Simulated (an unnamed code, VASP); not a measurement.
## LiF: VASP beside the unnamed code

File INCAR:

```
ALGO = Normal
EDIFF = 1E-8
ENCUT = 650
GGA_COMPAT = F
ISIF = 2
ISMEAR = -1
LASPH = T
LCHARG = F
LEFG = T
LREAL = F
LWAVE = F
NBANDS = 12
NELM = 120
PREC = Accurate
SIGMA = 0.03
```

File KPOINTS:

```
k-points
0
Gamma
  10 10 10
```

POSCAR

```
LiF
1.0
    0.0000000000      2.0140000000      1.9938600000
    2.0140000000      0.0000000000      1.9938600000
    2.0140000000      2.0140000000      0.0000000000
Li F
1 1
Direct
    0.0000000000      0.0000000000      0.0000000000
    0.5000000000      0.5000000000      0.5000000000
```

Input for the unnamed code:

```yaml
crystal:
  lattice:
    - [0.0, 2.014, 1.99386]
    - [2.014, 0.0, 1.99386]
    - [2.014, 2.014, 0.0]
  atoms:
    - { symbol: Li, position: [0.0, 0.0, 0.0] }
    - { symbol: F, position: [0.5, 0.5, 0.5] }
kpoints:
  mp_grid: { grid: [10, 10, 10] }
scf:
  occupations: { method: fermi_dirac, width: 0.03 }
hamiltonian:
  xc: lda
  pseudopotentials: { kind: all_electron, datasets: crystal }
output:
  forces: true
  stress: true
  eigenvalues: true
  efg: { contact_densities: true }
```

Change from the starting cell: zz strain of -1 %, crystal datasets.

Alike in both runs: task electric field gradients; functional LDA; k mesh 10 × 10 × 10; occupations fermi-dirac, width 0.03 eV; no spin polarisation.

```csv
,VASP,unnamed code
version,VASP 6.6.1,unnamed code
potentials or method,"VASP PAW LDA potentials, release 64 (Li_sv, F), cutoff 650 eV","all-electron PAW with datasets made for the crystal, scalar-relativistic"
```

|  | VASP | unnamed code | unnamed code less VASP |
| --- | --- | --- | --- |
| gap on the k mesh at the Fermi level (eV) | 8.91 | 8.90 | -0.012 |
| pressure (GPa) | -6.6 | -5.8 | +0.85 |
| traceless stress, the component that is largest in VASP (GPa) | 0.45 | 0.44 | -0.006 |
| size of Vzz on the site where it differs most (V/Å²) | 0.0 | 0.1 | +0.08 |

LDA's correlation is that of Perdew and Zunger in VASP and of Perdew and Wang (1992) in the unnamed code. The unnamed code ran all-electron here, and VASP with PAW potentials.

Time and hardware:

- unnamed code: 4.6 s of wall time on 1 thread of an Arm Neoverse V2, started by `dft run input.yaml --threads 1 --pin off --max-ram 3072MiB --backend cpu --events-out ev --progress --plain --runs-dir out`.

Each time is that of a single run on a shared host, so it is rough. A time includes anything else that the run computed. The unnamed code was a development build. These times show the scale of the cost.
